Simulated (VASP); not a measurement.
# Be2SeO4 (C2/m) in VASP: notebook

Be2SeO4 is run at these levels: PBE; tasks: single point.

Program: VASP 6.6.1. These are calculated values, not measurements. Logs are shortened: lines on timing, memory, paths and dates and some standing lists are left out, and cuts for length are marked.

### Step 1. The cell of the first run

The structure is monoclinic, space group C2/m (No. 12). The conventional cell has a = 9.897 Å, b = 2.978 Å, c = 4.715 Å, α = 90.00°, β = 102.28°, γ = 90.00°. Be (site symmetry m) has 4 O at 1.59 to 1.71 Å within 2.1 Å. Se (site symmetry 2/m) has 6 O at 2.02 to 2.13 Å within 2.7 Å. O (site symmetry m) has 3 Be at 1.70 to 1.71 Å and 1 Se at 2.13 Å within 2.3 Å. O (site symmetry m) has 1 Be at 1.59 Å and 2 Se at 2.02 Å within 2.1 Å.

The cell was generated, and may not be a known phase.

### Step 2. Single point, PBE

INCAR

```
SYSTEM = Be2SeO4
PREC = Accurate
ENCUT = 600
EDIFF = 1E-6
ISMEAR = 0
SIGMA = 0.1
LREAL = .FALSE.
LASPH = .TRUE.
NELM = 120
ALGO = Normal
ISIF = 2
LWAVE = .FALSE.
LCHARG = .TRUE.
GGA = PE
LELF = .TRUE.
LVHAR = .TRUE.
NBANDS = 26
GGA_COMPAT = .FALSE.
```

KPOINTS

```
regular mesh
0
G
  6 6 4
  0 0 0
```

POSCAR

```
Be2SeO4
1.0
    4.9483492062     -1.4888919491      0.0000000000
    4.9483492062      1.4888919491      0.0000000000
   -1.0027164276      0.0000000000      4.6067263493
Be Se O
2 1 4
Direct
    0.3288249834      0.3288249834      0.4317621583
    0.6711750166      0.6711750166      0.5682378417
    0.0000000000      0.0000000000      0.0000000000
    0.1528277974      0.1528277974      0.3923927350
    0.8471722026      0.8471722026      0.6076072650
    0.3987599239      0.3987599239      0.1583193511
    0.6012400761      0.6012400761      0.8416806489
```

Potentials or basis: VASP PAW PBE potentials, release 64 (Be, Se, O).

The run is started by

```
> cat potpaw_PBE.64/Be/POTCAR potpaw_PBE.64/Se/POTCAR potpaw_PBE.64/O/POTCAR > POTCAR
> mpirun -np 1 vasp_std > vasp.out
```

OUTCAR:

```text
SYSTEM = Be2SeO4
   PREC = Accurate
   ENCUT = 600
   EDIFF = 1E-6
   ISMEAR = 0
   LREAL = .FALSE.
   LASPH = .TRUE.
   NELM = 120
   ISIF = 2
   GGA = PE

 ion  position               nearest neighbor table
   1  0.329  0.329  0.432-   6 1.59   5 1.70   5 1.70   4 1.71   2 2.34   2 2.34
   2  0.671  0.671  0.568-   7 1.59   4 1.70   4 1.70   5 1.71   1 2.34   1 2.34
   3  0.000  0.000  0.000-   7 2.02   7 2.02   6 2.02   6 2.02   4 2.13   5 2.13
   4  0.153  0.153  0.392-   2 1.70   2 1.70   1 1.71   3 2.13
   5  0.847  0.847  0.608-   1 1.70   1 1.70   2 1.71   3 2.13
   6  0.399  0.399  0.158-   1 1.59   3 2.02   3 2.02
   7  0.601  0.601  0.842-   2 1.59   3 2.02   3 2.02

  LATTYP: Found a base centered monoclinic cell.
 ALAT       =     9.8966984124
 B/A-ratio  =     0.3008865961
 C/A-ratio  =     0.4763801786
 COS(beta)  =    -0.2126836531

  Lattice vectors:

 A1 = (   4.9483492062,  -1.4888919491,   0.0000000000)
 A2 = (   4.9483492062,   1.4888919491,   0.0000000000)
 A3 = (  -1.0027164276,   0.0000000000,   4.6067263493)

Analysis of symmetry for initial positions (statically):
=====================================================================
 Subroutine PRICEL returns:
 Original cell was already a primitive cell.

 Routine SETGRP: Setting up the symmetry group for a
 base centered monoclinic supercell.

 Subroutine GETGRP returns: Found  4 space group operations
 (whereof  4 operations were pure point group operations)
 out of a pool of  4 trial point group operations.

The static configuration has the point symmetry C_2h.

Analysis of symmetry for dynamics (positions and initial velocities):
=====================================================================
 Subroutine PRICEL returns:
 Original cell was already a primitive cell.

 Routine SETGRP: Setting up the symmetry group for a
 base centered monoclinic supercell.

 Subroutine GETGRP returns: Found  4 space group operations
 (whereof  4 operations were pure point group operations)
 out of a pool of  4 trial point group operations.

The dynamic configuration has the point symmetry C_2h.

 Subroutine INISYM returns: Found  4 space group operations
 (whereof  4 operations are pure point group operations),
 and found     1 'primitive' translations

----------------------------------------------------------------------------------------

[... 105 lines left out ...]
   NSW    =      0    number of steps for IOM
   IBRION =     -1    ionic relax: 0-MD 1-quasi-New 2-CG
   NFREE  =      0    steps in history (QN), initial steepest desc. (CG)
   ISIF   =      2    stress and relaxation
   ISYM   =      2    0-nonsym 1-usesym 2-fastsym
   POTIM  = 0.5000    time-step for ionic-motion
   TEBEG  =    0.0;   TEEND  =   0.0 temperature during run
   PSTRESS=    0.0 pullay stress
   NELECT =      34.0000    total number of electrons
   NUPDOWN=      -1.0000    fix difference up-down
   EMIN   =  10.00;   EMAX   =-10.00  energy-range for DOS
   EFERMI =   0.00;   METHOD = LEGACY
   ISMEAR =     0;   SIGMA  =   0.10  broadening in eV -4-tet -1-fermi 0-gaus
   EFERMI_NEDOS =   21; number of points for ismear=-14 and -15
   IALGO  =     38    algorithm
   IMIX   =      4    mixing-type and parameters
     AMIX     =   0.40;   BMIX     =  1.00
     AMIX_MAG =   1.60;   BMIX_MAG =  1.00
  volume/ion in A,a.u.               =       9.70        65.44
  Fermi-wavevector in a.u.,A,eV,Ry     =   1.300127  2.456884 22.998344  1.690331
  Thomas-Fermi vector in A             =   2.431346
   LORBIT       =      0    0 simple, 1 ext, 2 COOP (PROOUT), +10 PAW based schemes
   GGA     = PE    functional components
   LHFCALC =     F    Hartree Fock is set to
   AEXX    =    0.0000 exact exchange contribution
   IVDW    =     0    specifies the selected vdW correction
   LEPSILON=     F    determine dielectric tensor
   LRPA    =     F    only Hartree local field effects (RPA)
 non-spin polarized calculation
 Gauss-broadening in eV      SIGMA  =   0.10
  energy-cutoff  :      600.00
  volume of cell :       67.88
 maximum number of plane-waves:      2290
 NGX is ok and might be reduce to    42

 number of electron      34.0000002 magnetization

 Free energy of the ion-electron system (eV)
  ---------------------------------------------------
  ext. energy  EPLUGINS =         0.00000000
  ---------------------------------------------------
  free energy    TOTEN  =       -42.21128563 eV

  energy without entropy =      -42.21128563  energy(sigma->0) =      -42.21128563

 E-fermi :   4.5785     XC(G=0): -10.5208

 val. band max:        4.0793193225   @ k =  -0.1667   0.1667   0.0000
 cond. band min:       5.9380452826   @ k =   0.5000   0.5000   0.0000
 fundamental gap:      1.8587259601
 Fermi energy:         4.5784509964

 k-point     1 :       0.0000    0.0000    0.0000
  band No.  band energies     occupation
      1     -16.6938      2.00000
      2     -14.4388      2.00000
      3     -14.3494      2.00000
      4     -13.7258      2.00000
      5      -8.3164      2.00000
      6      -2.5760      2.00000
[... 685 lines left out ...]
     25      15.0865      0.00000
     26      16.0242      0.00000

 [... further k-points ...]

------------------------ aborting loop because EDIFF is reached ----------------------------------------

  FORCE on cell =-STRESS in cart. coord.  units (eV):
  Direction    XX          YY          ZZ          XY          YZ          ZX
  --------------------------------------------------------------------------------------
  -------------------------------------------------------------------------------------
  Total       -0.0113215     -0.1506695      0.1996349      0.0000000      0.0000000     -0.0546089
  in kB       -0.2672205     -3.5562323      4.7119559      0.0000000      0.0000000     -1.2889266
  external PRESSURE =       0.2961677 kB  Pullay stress =       0.0000000 kB

 VOLUME and BASIS-vectors are now :
 -----------------------------------------------------------------------------
  energy-cutoff  :      600.00
  volume of cell :       67.88
      direct lattice vectors                 reciprocal lattice vectors
     4.948349206 -1.488891949  0.000000000     0.101043798 -0.335820205  0.021993552
     4.948349206  1.488891949  0.000000000     0.101043798  0.335820205  0.021993552
    -1.002716428  0.000000000  4.606726349     0.000000000  0.000000000  0.217073888

 POSITION                                       TOTAL-FORCE (eV/Angst)
 -----------------------------------------------------------------------------------
      2.82135      0.00000      1.98901        -0.043617      0.000000     -0.002047
      6.07264      0.00000      2.61772         0.043617      0.000000      0.002047
      0.00000      0.00000      0.00000        -0.000000      0.000000      0.000000
      1.11903      0.00000      1.80765         0.033036      0.000000      0.039799
      7.77495      0.00000      2.79908        -0.033036      0.000000     -0.039799
      3.78766      0.00000      0.72933         0.047408      0.000000     -0.017698
      5.10632      0.00000      3.87739        -0.047408      0.000000      0.017698
 -----------------------------------------------------------------------------------
    total drift:                               -0.000000      0.000000      0.000000

  FREE ENERGIE OF THE ION-ELECTRON SYSTEM (eV)
  ---------------------------------------------------
  free  energy   TOTEN  =       -42.2112856330 eV

  energy  without entropy=      -42.2112856330  energy(sigma->0) =      -42.21128563
```

It took 2 min on 1 thread of Intel Xeon 8481C, shared host; peak memory 0.29 GiB.

Results:

- Free energy: -42.2113 eV
- Pressure: 0.0 GPa
- Largest force: 0.052 eV/Å
- Band gap on the k mesh: 1.86 eV (least direct gap 2.84 eV)

Forces on the atoms (eV/Å):
```
Be  -0.044  0.000 -0.002
Be   0.044  0.000  0.002
Se   0.000  0.000  0.000
O    0.033  0.000  0.040
O   -0.033  0.000 -0.040
O    0.047  0.000 -0.018
O   -0.047  0.000  0.018
```

A k mesh can miss the band edges.

### Step 3. Single point, PBE

INCAR

```
SYSTEM = Be2SeO4
PREC = Accurate ; ENCUT = 600
EDIFF = 1E-6 ; ISMEAR = 0
SIGMA = 0.15 ; LREAL = .FALSE.
LASPH = .TRUE. ; NELM = 120
ALGO = Normal ; ISIF = 2
LWAVE = .FALSE. ; LCHARG = .TRUE.
GGA = PE ; LELF = .TRUE.
LVHAR = .TRUE. ; NBANDS = 26
GGA_COMPAT = .FALSE.
```

KPOINTS

```
regular mesh
0
G
  4 4 3
  0 0 0
```

Changes to POSCAR since step 2:

```diff
@@ -2,5 +2,5 @@
 1.0
-    4.9483492062     -1.4888919491      0.0000000000
-    4.9483492062      1.4888919491      0.0000000000
-   -1.0027164276      0.0000000000      4.6067263493
+    4.9108396433     -1.4888919491      0.6081232317
+    4.9108396433      1.4888919491      0.6081232317
+   -1.5612553958      0.0000000000      4.4485783662
 Be Se O
```

Potentials or basis: VASP PAW PBE potentials, release 64 (Be, Se, O).

The run is started by

```
> cat potpaw_PBE.64/Be/POTCAR potpaw_PBE.64/Se/POTCAR potpaw_PBE.64/O/POTCAR > POTCAR
> mpirun -np 1 vasp_std > vasp.out
```

OUTCAR:

```text
SYSTEM = Be2SeO4
   PREC = Accurate
   ENCUT = 600
   EDIFF = 1E-6
   ISMEAR = 0
   LREAL = .FALSE.
   LASPH = .TRUE.
   NELM = 120
   ISIF = 2
   GGA = PE

 ion  position               nearest neighbor table
   1  0.329  0.329  0.432-   6 1.59   5 1.70   5 1.70   4 1.71   2 2.34   2 2.34
   2  0.671  0.671  0.568-   7 1.59   4 1.70   4 1.70   5 1.71   1 2.34   1 2.34
   3  0.000  0.000  0.000-   7 2.02   7 2.02   6 2.02   6 2.02   4 2.13   5 2.13
   4  0.153  0.153  0.392-   2 1.70   2 1.70   1 1.71   3 2.13
   5  0.847  0.847  0.608-   1 1.70   1 1.70   2 1.71   3 2.13
   6  0.399  0.399  0.158-   1 1.59   3 2.02   3 2.02
   7  0.601  0.601  0.842-   2 1.59   3 2.02   3 2.02

  LATTYP: Found a base centered monoclinic cell.
 ALAT       =     9.8966984125
 B/A-ratio  =     0.3008865961
 C/A-ratio  =     0.4763801786
 COS(beta)  =    -0.2126836531

  Lattice vectors:

 A1 = (   4.9108396433,  -1.4888919491,   0.6081232317)
 A2 = (   4.9108396433,   1.4888919491,   0.6081232317)
 A3 = (  -1.5612553958,   0.0000000000,   4.4485783662)

Analysis of symmetry for initial positions (statically):
=====================================================================
 Subroutine PRICEL returns:
 Original cell was already a primitive cell.

 Routine SETGRP: Setting up the symmetry group for a
 base centered monoclinic supercell.

 Subroutine GETGRP returns: Found  4 space group operations
 (whereof  4 operations were pure point group operations)
 out of a pool of  4 trial point group operations.

The static configuration has the point symmetry C_2h.

Analysis of symmetry for dynamics (positions and initial velocities):
=====================================================================
 Subroutine PRICEL returns:
 Original cell was already a primitive cell.

 Routine SETGRP: Setting up the symmetry group for a
 base centered monoclinic supercell.

 Subroutine GETGRP returns: Found  4 space group operations
[... 127 lines left out ...]
  Fermi-wavevector in a.u.,A,eV,Ry     =   1.300127  2.456884 22.998344  1.690331
  Thomas-Fermi vector in A             =   2.431346
   LORBIT       =      0    0 simple, 1 ext, 2 COOP (PROOUT), +10 PAW based schemes
   GGA     = PE    functional components
   LHFCALC =     F    Hartree Fock is set to
   AEXX    =    0.0000 exact exchange contribution
   IVDW    =     0    specifies the selected vdW correction
   LEPSILON=     F    determine dielectric tensor
   LRPA    =     F    only Hartree local field effects (RPA)
 non-spin polarized calculation
 Gauss-broadening in eV      SIGMA  =   0.15
  energy-cutoff  :      600.00
  volume of cell :       67.88
 maximum number of plane-waves:      2290
 NGX is ok and might be reduce to    42

 number of electron      34.0000002 magnetization

 Free energy of the ion-electron system (eV)
  ---------------------------------------------------
  ext. energy  EPLUGINS =         0.00000000
  ---------------------------------------------------
  free energy    TOTEN  =       -42.19566289 eV

  energy without entropy =      -42.19566289  energy(sigma->0) =      -42.19566289

 E-fermi :   4.6878     XC(G=0): -10.5200

 val. band max:        4.0325400248   @ k =   0.5000   0.0000   0.0000
 cond. band min:       5.9378967810   @ k =   0.5000   0.5000   0.0000
 fundamental gap:      1.9053567562
 Fermi energy:         4.6877567575

 k-point     1 :       0.0000    0.0000    0.0000
  band No.  band energies     occupation
      1     -16.6914      2.00000
      2     -14.4391      2.00000
      3     -14.3414      2.00000
      4     -13.7281      2.00000
      5      -8.3130      2.00000
      6      -2.5758      2.00000
[... 482 lines left out ...]
     25      15.2595      0.00000
     26      16.2164      0.00000

------------------------ aborting loop because EDIFF is reached ----------------------------------------

  FORCE on cell =-STRESS in cart. coord.  units (eV):
  Direction    XX          YY          ZZ          XY          YZ          ZX
  --------------------------------------------------------------------------------------
  -------------------------------------------------------------------------------------
  Total        0.0105212     -0.1244502      0.1403491      0.0000000      0.0000000     -0.0614759
  in kB        0.2483313     -2.9373812      3.3126412      0.0000000      0.0000000     -1.4510080
  external PRESSURE =       0.2078638 kB  Pullay stress =       0.0000000 kB

 VOLUME and BASIS-vectors are now :
 -----------------------------------------------------------------------------
  energy-cutoff  :      600.00
  volume of cell :       67.88
      direct lattice vectors                 reciprocal lattice vectors
     4.910839643 -1.488891949  0.608123232     0.097574985 -0.335820205  0.034244529
     4.910839643  1.488891949  0.608123232     0.097574985  0.335820205  0.034244529
    -1.561255396  0.000000000  4.448578366    -0.026677114  0.000000000  0.215428421

 POSITION                                       TOTAL-FORCE (eV/Angst)
 -----------------------------------------------------------------------------------
      2.55552      0.00000      2.32066        -0.033757      0.000000     -0.009124
      5.70490      0.00000      3.34416         0.033757      0.000000      0.009124
      0.00000      0.00000      0.00000         0.000000      0.000000     -0.000000
      0.88840      0.00000      1.93147         0.025466      0.000000      0.054263
      7.37202      0.00000      3.73336        -0.025466      0.000000     -0.054263
      3.66932      0.00000      1.18929         0.026366      0.000000      0.007410
      4.59111      0.00000      4.47554        -0.026366      0.000000     -0.007410
 -----------------------------------------------------------------------------------
    total drift:                               -0.000000      0.000000      0.000000

  FREE ENERGIE OF THE ION-ELECTRON SYSTEM (eV)
  ---------------------------------------------------
  free  energy   TOTEN  =       -42.1956628900 eV

  energy  without entropy=      -42.1956628900  energy(sigma->0) =      -42.19566289
```

OSZICAR:

```text
N       E                     dE             d eps       ncg     rms          rms(c)
DAV:   1     0.173881185752E+03    0.17388E+03   -0.19703E+04   884   0.139E+03
DAV:   2    -0.374651449070E+02   -0.21135E+03   -0.20319E+03  1070   0.295E+02
DAV:   3    -0.493171448698E+02   -0.11852E+02   -0.11738E+02  1164   0.739E+01
DAV:   4    -0.494428306250E+02   -0.12569E+00   -0.12555E+00  1056   0.834E+00
DAV:   5    -0.494444035799E+02   -0.15730E-02   -0.15722E-02  1140   0.870E-01    0.185E+01
DAV:   6    -0.422139274372E+02    0.72305E+01   -0.19227E+01  1084   0.318E+01    0.118E+01
DAV:   7    -0.422097223326E+02    0.42051E-02   -0.17548E+00  1134   0.882E+00    0.962E+00
DAV:   8    -0.422059719591E+02    0.37504E-02   -0.36314E-01  1122   0.422E+00    0.125E+00
DAV:   9    -0.421971036503E+02    0.88683E-02   -0.41264E-02  1158   0.171E+00    0.283E-01
DAV:  10    -0.421952634992E+02    0.18402E-02   -0.20543E-02  1082   0.905E-01    0.319E-01
DAV:  11    -0.421954774916E+02   -0.21399E-03   -0.17623E-03   974   0.301E-01    0.631E-02
DAV:  12    -0.421956592111E+02   -0.18172E-03   -0.25804E-04   986   0.138E-01    0.571E-02
DAV:  13    -0.421956632662E+02   -0.40551E-05   -0.85267E-05  1006   0.668E-02    0.990E-03
DAV:  14    -0.421956628900E+02    0.37617E-06   -0.85675E-06  1150   0.182E-02
   1 F= -.42195663E+02 E0= -.42195663E+02  d E =-.185211E-10
```

stdout:

```text
POSCAR found type information on POSCAR BeSeO
 POSCAR found :  3 types and       7 ions
 scaLAPACK will be used
 LDA part: xc-table for (Slater+PW92), standard interpolation
 POSCAR, INCAR and KPOINTS ok, starting setup
 FFT: planning ... GRIDC
 FFT: planning ... GRID_SOFT
 FFT: planning ... GRID
 WAVECAR not read
 entering main loop
```

It used 84 s of CPU time on 1 thread of Intel(R) Xeon(R) Processor (Emerald Rapids), with other jobs on the host.

What came out:

```
Free energy            : -42.1957 eV
Pressure               : 0.0 GPa
Largest force          : 0.060 eV/Å
Band gap on the k mesh : 1.91 eV (least direct gap 2.88 eV)
```

Forces in eV/Å, atoms in the order of the input:
```
Be  -0.034  0.000 -0.009
Be   0.034  0.000  0.009
Se   0.000  0.000  0.000
O    0.025  0.000  0.054
O   -0.025  0.000 -0.054
O    0.026  0.000  0.007
O   -0.026  0.000 -0.007
```

Caveat: the k points lie up to 0.55 Å⁻¹ apart. A k mesh can miss the band edges.
